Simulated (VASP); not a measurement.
Input of a VASP 6.6.1 run:

INCAR

```
PREC = Accurate
ENCUT = 600
EDIFF = 1E-6
ISMEAR = 0
SIGMA = 0.2
LREAL = F
LASPH = T
NELM = 120
ALGO = Normal
ISIF = 2
LWAVE = F
LCHARG = F
GGA = PE
NBANDS = 27
GGA_COMPAT = F
```

KPOINTS

```
Automatic mesh
0
Gamma
  5 5 5
```

File POSCAR:

```
HfB2N4
1.0
   -1.8102026709      1.8102026709      4.9310334690
    1.8102026709     -1.8102026709      4.9310334690
    1.8102026709      1.8102026709     -4.9310334690
Hf B N
1 2 4
Direct
    0.5000000000      0.5000000000      0.0000000000
    0.2500000000      0.7500000000      0.5000000000
    0.7500000000      0.2500000000      0.5000000000
    0.3942538781      0.3942538781      0.4698988080
    0.6057461219      0.0756449299      0.0000000000
    0.0756449299      0.6057461219      0.0000000000
    0.9243550701      0.9243550701      0.5301011920
```

Potentials or basis: VASP PAW PBE potentials, release 64 (Hf_pv, B, N).

Launch:

```bash
$ cat potpaw_PBE.64/Hf_pv/POTCAR potpaw_PBE.64/B/POTCAR potpaw_PBE.64/N/POTCAR > POTCAR
$ mpirun -np 1 vasp_std > vasp.out
```

Problem. Estimate the largest force.

Solution. 0.071 eV/Å.

Problem. Estimate the band gap on the k mesh.

Solution. Zero (bands 18 and 19 overlap by 1.18 eV).

Problem. Predict the pressure.

Solution. -0.6 GPa.

Forces in eV/Å, atoms in the order of the input:
```
Hf   0.000  0.000  0.000
B    0.000  0.000  0.000
B    0.000  0.000  0.000
N    0.026  0.026 -0.060
N    0.026 -0.026  0.060
N   -0.026  0.026  0.060
N   -0.026 -0.026 -0.060
```

Caveat: the k points lie up to 0.37 Å⁻¹ apart, too coarse for converged energies and pressures of a metal; spin-orbit coupling is left out, which moves the levels of the heavy elements.

Time and hardware: the PBE single point behind this (7 atoms in its input) needed 2.3 min of wall time on one MPI rank of Intel Xeon 8481C. The host was shared with other jobs, which can slow a run.
